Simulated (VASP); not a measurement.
# InSb (zinc blende type) (R3m) in VASP: further runs

InSb (zinc blende type) is run at these levels: HSE06, PBE; tasks: single point.

All numbers are computed with VASP 6.6.1; they aren't measurements. Logs are shortened: lines on timing, memory, paths and dates and some standing lists are left out, and cuts for length are marked.

### Step 1. The cell of the first run

Symmetry: R3m, No. 160, trigonal system. The conventional cell has a = 4.695 Å, b = 4.695 Å, c = 11.501 Å, α = 90.00°, β = 90.00°, γ = 120.00°. Within 3.7 Å of In (site symmetry 3m) lie 4 Sb at 2.82 to 2.90 Å. Sb (site symmetry 3m) has 4 In at 2.82 to 2.90 Å within 3.7 Å.

### Step 2. Single point, HSE06

Contents of POSCAR:

```
InSb
1.0
    0.0000000000      3.3200000000      3.3200000000
    3.3200000000      0.0000000000      3.3200000000
    3.3200000000      3.3200000000      0.0000000000
In Sb
1 1
Direct
    0.0052170205      0.0052170205      0.0052170205
    0.2500000000      0.2500000000      0.2500000000
```

Contents of INCAR.step1:

```
PREC     = Accurate       # precision mode
ENCUT    = 520            # plane-wave cutoff, eV
EDIFF    = 1E-5           # SCF threshold, eV
ISMEAR   = -1             # smearing method
SIGMA    = 0.05           # smearing width, eV
LREAL    = F              # projectors in reciprocal space
LASPH    = T              # aspherical terms in the spheres
NELM     = 60             # most SCF steps
ALGO     = Normal         # electronic algorithm
ISIF     = 2              # what is computed and relaxed
LWAVE    = T              # write WAVECAR
LCHARG   = F              # write CHGCAR
NBANDS   = 16             # bands
GGA      = PE             # functional
```

Contents of INCAR.step2:

```
PREC     = Accurate       # precision mode
ENCUT    = 520            # plane-wave cutoff, eV
EDIFF    = 1E-7           # SCF threshold, eV
ISMEAR   = -1             # smearing method
SIGMA    = 0.05           # smearing width, eV
LREAL    = F              # projectors in reciprocal space
LASPH    = T              # aspherical terms in the spheres
NELM     = 60             # most SCF steps
ALGO     = Normal         # electronic algorithm
ISIF     = 2              # what is computed and relaxed
LWAVE    = F              # write WAVECAR
LCHARG   = F              # write CHGCAR
GGA      = PE             # functional
LHFCALC  = T              # exact exchange
HFSCREEN = 0.2079         # screening, 1/A
PRECFOCK = Normal       
NBANDS   = 16             # bands
ISTART   = 1
```

Contents of KPOINTS:

```
regular mesh
0
Gamma
  4 4 4
```

Potentials or basis: VASP PAW PBE potentials, release 64 (In_d, Sb).

Command:

```bash
> cat potpaw_PBE.64/In_d/POTCAR potpaw_PBE.64/Sb/POTCAR > POTCAR
> cp INCAR.step1 INCAR
> mpirun -np 1 vasp_std > vasp.out
> cp INCAR.step2 INCAR
> mpirun -np 1 vasp_std > vasp.out
```

OUTCAR:

```text
PREC = Accurate
   ENCUT = 520
   EDIFF = 1E-7
   ISMEAR = -1
   LREAL = F
   LASPH = T
   NELM = 60
   ISIF = 2
   GGA = PE
   LHFCALC = T
   HFSCREEN = 0.2079
   PRECFOCK = Normal
   ISTART = 1

 ion  position               nearest neighbor table
   1  0.005  0.005  0.005-   2 2.82   2 2.90   2 2.90   2 2.90
   2  0.250  0.250  0.250-   1 2.82   1 2.90   1 2.90   1 2.90

  LATTYP: Found a face centered cubic cell.
 ALAT       =     6.6400000000

  Lattice vectors:

 A1 = (   0.0000000000,   3.3200000000,   3.3200000000)
 A2 = (   3.3200000000,   0.0000000000,   3.3200000000)
 A3 = (   3.3200000000,   3.3200000000,   0.0000000000)

Analysis of symmetry for initial positions (statically):
=====================================================================
 Subroutine PRICEL returns:
 Original cell was already a primitive cell.

 Routine SETGRP: Setting up the symmetry group for a
 face centered cubic supercell.

 Subroutine GETGRP returns: Found  6 space group operations
 (whereof  6 operations were pure point group operations)
 out of a pool of 48 trial point group operations.

The static configuration has the point symmetry C_3v.

Analysis of symmetry for dynamics (positions and initial velocities):
=====================================================================
 Subroutine PRICEL returns:
 Original cell was already a primitive cell.

 Routine SETGRP: Setting up the symmetry group for a
 face centered cubic supercell.

 Subroutine GETGRP returns: Found  6 space group operations
 (whereof  6 operations were pure point group operations)
 out of a pool of 48 trial point group operations.

The dynamic configuration has the point symmetry C_3v.

 Subroutine INISYM returns: Found  6 space group operations
 (whereof  6 operations are pure point group operations),
 and found     1 'primitive' translations

----------------------------------------------------------------------------------------

                                     Primitive cell

  volume of cell :      73.1887

  direct lattice vectors                    reciprocal lattice vectors
     0.000000000  3.320000000  3.320000000    -0.150602410  0.150602410  0.150602410
     3.320000000  0.000000000  3.320000000     0.150602410 -0.150602410  0.150602410
     3.320000000  3.320000000  0.000000000     0.150602410  0.150602410 -0.150602410

  length of vectors
     4.695189027  4.695189027  4.695189027     0.260851025  0.260851025  0.260851025

  position of ions in fractional coordinates (direct lattice)
     0.005217020  0.005217020  0.005217020
     0.250000000  0.250000000  0.250000000

  ion indices of the primitive-cell ions
   primitive index   ion index
                 1           1
                 2           2

----------------------------------------------------------------------------------------

 KPOINTS: regular mesh

Automatic generation of k-mesh.
 Grid dimensions read from file:
 generate k-points for:    4    4    4

 Generating k-lattice:

  Cartesian coordinates                     Fractional coordinates (reciprocal lattice)
    -0.037650602  0.037650602  0.037650602     0.250000000  0.000000000  0.000000000
     0.037650602 -0.037650602  0.037650602     0.000000000  0.250000000  0.000000000
     0.037650602  0.037650602 -0.037650602     0.000000000  0.000000000  0.250000000

  Length of vectors
     0.065212756  0.065212756  0.065212756

  Shift w.r.t. Gamma in fractional coordinates (k-lattice)
     0.000000000  0.000000000  0.000000000

 Subroutine IBZKPT returns following result:
 ===========================================

 Found     13 irreducible k-points:

 Following reciprocal coordinates:
            Coordinates               Weight
  0.000000  0.000000  0.000000      1.000000
  0.250000  0.000000  0.000000      6.000000
  0.250000  0.250000  0.250000      2.000000
  0.500000  0.000000  0.000000      3.000000
  0.500000  0.500000  0.500000      1.000000
  0.250000  0.250000  0.000000      6.000000
  0.500000  0.250000  0.000000     12.000000
  0.250000  0.250000 -0.250000      6.000000
  0.500000  0.250000  0.500000      6.000000
 -0.250000  0.250000  0.000000      6.000000
  0.250000  0.250000  0.500000      6.000000
  0.500000  0.500000  0.000000      3.000000
 -0.250000  0.500000  0.250000      6.000000
   k-points           NKPTS =     13   k-points in BZ     NKDIM =     64   number of bands    NBANDS=     16
   number of dos      NEDOS =    301   number of ions     NIONS =      2
   total plane-waves  NPLWV =  46656
   dimension x,y,z NGX =    36 NGY =   36 NGZ =   36
   dimension x,y,z NGXF=    72 NGYF=   72 NGZF=   72
   ions per type =               1   1
   NGX,Y,Z   is equivalent  to a cutoff of  12.75, 12.75, 12.75 a.u.
   NGXF,Y,Z  is equivalent  to a cutoff of  25.49, 25.49, 25.49 a.u.
 SYSTEM =  unknown system
   PREC   = accura    normal or accurate (medium, high low for compatibility)
   ISTART =      1    job   : 0-new  1-cont  2-samecut
   ICHARG =      0    charge: 1-file 2-atom 10-const
   ISPIN  =      1    spin polarized calculation?
   LNONCOLLINEAR =      F non collinear calculations
   LSORBIT =      F    spin-orbit coupling
   LASPH  =      T    aspherical Exc in radial PAW
   ENCUT  =  520.0 eV  38.22 Ry    6.18 a.u.   8.73  8.73  8.73*2*pi/ulx,y,z
   NELM   =     60;   NELMIN=  2; NELMDL=  0     # of ELM steps
   EDIFF  = 0.1E-06   stopping-criterion for ELM
   LREAL  =      F    real-space projection
   EDIFFG = 0.1E-05   stopping-criterion for IOM
   NSW    =      0    number of steps for IOM
   IBRION =     -1    ionic relax: 0-MD 1-quasi-New 2-CG
   NFREE  =      0    steps in history (QN), initial steepest desc. (CG)
   ISIF   =      2    stress and relaxation
   ISYM   =      3    0-nonsym 1-usesym 2-fastsym
   POTIM  = 0.5000    time-step for ionic-motion
   TEBEG  =    0.0;   TEEND  =   0.0 temperature during run
   PSTRESS=    0.0 pullay stress
   NELECT =      18.0000    total number of electrons
   NUPDOWN=      -1.0000    fix difference up-down
   EMIN   =  10.00;   EMAX   =-10.00  energy-range for DOS
   EFERMI =   0.00;   METHOD = LEGACY
   ISMEAR =    -1;   SIGMA  =   0.05  broadening in eV -4-tet -1-fermi 0-gaus
   EFERMI_NEDOS =   21; number of points for ismear=-14 and -15
   IALGO  =     38    algorithm
   IMIX   =      1    mixing-type and parameters
     AMIX     =   0.40;   BMIX     =  1.00
     AMIX_MAG =   1.60;   BMIX_MAG =  1.00
  volume/ion in A,a.u.               =      36.59       246.95
  Fermi-wavevector in a.u.,A,eV,Ry     =   1.025693  1.938280 14.313969  1.052047
  Thomas-Fermi vector in A             =   2.159547
   LORBIT       =      0    0 simple, 1 ext, 2 COOP (PROOUT), +10 PAW based schemes
   GGA     = PE    functional components
   LHFCALC =     T    Hartree Fock is set to
   PRECFOCK=normal    Normal, Fast or Accurate (Low or Medium for compatibility)
   ENCUT4O =  -1.0   cutoff for four orbital integrals eV
   NKREDX  =     1    reduce k-point grid by
   NKREDY  =     1    reduce k-point grid by
   NKREDZ  =     1    reduce k-point grid by
   AEXX    =    0.2500 exact exchange contribution
   HFSCREEN=    0.2079 screening length (either q_TF or 0.3 A-1)
   HFSCREENC=   0.2079 screening length for correlation (either q_TF or 0.3 A-1)
   ENCUTFOCK=  -1.0 apply spherical cutoff to Coloumb kernel
   IVDW    =     0    specifies the selected vdW correction
   LEPSILON=     F    determine dielectric tensor
   LRPA    =     F    only Hartree local field effects (RPA)
 non-spin polarized calculation
  energy-cutoff  :      520.00
  volume of cell :       73.19
 maximum number of plane-waves:      1996
 NGX is ok and might be reduce to    36
  NGX = 28; NGY = 28; NGZ = 28

 number of electron      17.9999998 magnetization

 Free energy of the ion-electron system (eV)
  ---------------------------------------------------
  ext. energy  EPLUGINS =         0.00000000
  ---------------------------------------------------
  free energy    TOTEN  =        -8.30959957 eV

  energy without entropy =       -8.30671300  energy(sigma->0) =       -8.30815628

 E-fermi :   4.0959     XC(G=0):  -7.0037

 val. band max:        4.0774707712   @ k =   0.0000   0.0000   0.0000
 cond. band min:       4.9603710988   @ k =   0.5000   0.0000   0.0000
 fundamental gap:      0.8829003276
 Fermi energy:         4.0958734264

 k-point     1 :       0.0000    0.0000    0.0000
  band No.  band energies     occupation
      1     -12.2911      2.00000
      2     -12.2828      2.00000
      3     -12.2828      2.00000
      4     -12.2139      2.00000
      5     -12.2139      2.00000
      6      -7.2593      2.00000
[... 8 lines left out ...]
     15      12.9256      0.00000
     16      12.9256      0.00000

 k-point     2 :       0.2500    0.0000    0.0000
  band No.  band energies     occupation
      1     -12.2998      2.00000
      2     -12.2804      2.00000
      3     -12.2752      2.00000
      4     -12.2141      2.00000
      5     -12.2138      2.00000
      6      -6.7323      2.00000
[... 8 lines left out ...]
     15      11.9814      0.00000
     16      12.0350      0.00000

 k-point     3 :       0.2500    0.2500    0.2500
  band No.  band energies     occupation
      1     -12.3047      2.00000
      2     -12.2742      2.00000
      3     -12.2742      2.00000
      4     -12.2138      2.00000
      5     -12.2138      2.00000
      6      -6.7129      2.00000
[... 8 lines left out ...]
     15      11.9367      0.00000
     16      11.9367      0.00000

 k-point     4 :       0.5000    0.0000    0.0000
  band No.  band energies     occupation
      1     -12.3141      2.00000
      2     -12.2736      2.00000
      3     -12.2690      2.00000
      4     -12.2129      2.00000
      5     -12.2124      2.00000
      6      -5.9491      2.00000
[... 8 lines left out ...]
     15      13.8792      0.00000
     16      14.0125      0.00000
[... 115 lines left out ...]
 k-point    11 :       0.2500    0.2500    0.5000
  band No.  band energies     occupation
      1     -12.3178      2.00000
      2     -12.2669      2.00000
      3     -12.2654      2.00000
      4     -12.2152      2.00000
      5     -12.2136      2.00000
      6      -5.9854      2.00000
[... 8 lines left out ...]
     15      12.8679      0.00000
     16      14.5666      0.00000

 k-point    12 :       0.5000    0.5000    0.0000
  band No.  band energies     occupation
      1     -12.3401      2.00000
      2     -12.2537      2.00000
      3     -12.2488      2.00000
      4     -12.2274      2.00000
      5     -12.2069      2.00000
      6      -5.3392      2.00000
[... 8 lines left out ...]
     15      14.9595      0.00000
     16      15.0337      0.00000

 k-point    13 :      -0.2500    0.5000    0.2500
  band No.  band energies     occupation
      1     -12.3302      2.00000
      2     -12.2628      2.00000
      3     -12.2525      2.00000
      4     -12.2204      2.00000
      5     -12.2118      2.00000
      6      -5.3108      2.00000
[... 8 lines left out ...]
     15      14.4044      0.00000
     16      15.1321      0.00000

------------------------ aborting loop because EDIFF is reached ----------------------------------------

  FORCE on cell =-STRESS in cart. coord.  units (eV):
  Direction    XX          YY          ZZ          XY          YZ          ZX
  --------------------------------------------------------------------------------------
  -------------------------------------------------------------------------------------
  Total       -0.7304861     -0.7304861     -0.7304861      0.2126374      0.2126374      0.2126374
  in kB      -15.9910977    -15.9910977    -15.9910977      4.6548533      4.6548533      4.6548533
  external PRESSURE =     -15.9910977 kB  Pullay stress =       0.0000000 kB

 VOLUME and BASIS-vectors are now :
 -----------------------------------------------------------------------------
  energy-cutoff  :      520.00
  volume of cell :       73.19
      direct lattice vectors                 reciprocal lattice vectors
     0.000000000  3.320000000  3.320000000    -0.150602410  0.150602410  0.150602410
     3.320000000  0.000000000  3.320000000     0.150602410 -0.150602410  0.150602410
     3.320000000  3.320000000  0.000000000     0.150602410  0.150602410 -0.150602410

 POSITION                                       TOTAL-FORCE (eV/Angst)
 -----------------------------------------------------------------------------------
      0.03464      0.03464      0.03464        -0.214036     -0.214036     -0.214036
      1.66000      1.66000      1.66000         0.214036      0.214036      0.214036
 -----------------------------------------------------------------------------------
    total drift:                               -0.000050     -0.000049     -0.000052

  FREE ENERGIE OF THE ION-ELECTRON SYSTEM (eV)
  ---------------------------------------------------
  free  energy   TOTEN  =        -8.3095995670 eV

  energy  without entropy=       -8.3067130003  energy(sigma->0) =       -8.30815628
```

Wall time 16 min (1 thread of Intel Xeon 6975P-C (Granite Rapids), shared host); peak memory 0.32 GiB.

What came out:

```
Free energy            : -8.3096 eV
Pressure               : -1.6 GPa
Largest force          : 0.371 eV/Å
Band gap on the k mesh : zero (filled and empty bands touch)
```

Forces in eV/Å, atoms in the order of the input:
```
In  -0.214 -0.214 -0.214
Sb   0.214  0.214  0.214
```

Caveat: the k points lie up to 0.41 Å⁻¹ apart; the PAW data sets were made with another functional, which shifts forces and pressure a little; spin-orbit coupling is left out, which moves the levels of the heavy elements.

### Step 3. Single point, PBE

Contents of INCAR:

```
  PREC = Accurate
  ENCUT = 520
  EDIFF = 1E-6
  ISMEAR = -1
  SIGMA = 0.05
  LREAL = False
  LASPH = True
  NELM = 60
  ALGO = Normal
  ISIF = 2
  LWAVE = False
  LCHARG = False
  GGA = PE
  NBANDS = 16
```

KPOINTS is that of step 2.

POSCAR is that of step 2.

Potentials or basis: VASP PAW PBE potentials, release 64 (In_d, Sb).

Command:

```bash
> cat potpaw_PBE.64/In_d/POTCAR potpaw_PBE.64/Sb/POTCAR > POTCAR
> mpirun -np 1 vasp_std > vasp.out
```

It took 8 s on 1 thread of Intel Xeon 6975P-C (Granite Rapids), shared host; peak memory 0.21 GiB.

The run converged. Its results:

* Free energy: -6.8094 eV
* Pressure: 0.4 GPa
* Largest force: 0.363 eV/Å
* Band gap on the k mesh: zero (filled and empty bands touch)

Forces on the atoms (eV/Å):
```
In  -0.210 -0.210 -0.210
Sb   0.210  0.210  0.210
```

Stress tensor (GPa, compression positive):
```
0.38 0.52 0.52
0.52 0.38 0.52
0.52 0.52 0.38
```

Levels at points of the mesh, in eV from the Fermi level:
```csv
k point,band 7,band 8,band 9,band 10,band 11,band 12
"(0.00, 0.00, 0.00)",-0.68,-0.21,0.00,0.00,2.82,2.82
"(0.50, 0.00, 0.00)",-5.32,-1.07,-0.88,0.29,3.54,3.84
"(0.50, 0.50, 0.50)",-5.55,-0.96,-0.96,0.46,3.75,3.75
"(0.50, 0.50, 0.00)",-5.70,-2.13,-2.08,1.24,1.42,7.58
```

Caveat: the k points lie up to 0.41 Å⁻¹ apart; semilocal functionals underestimate gaps, so a narrow gap can read as zero; spin-orbit coupling is left out, which moves the levels of the heavy elements.
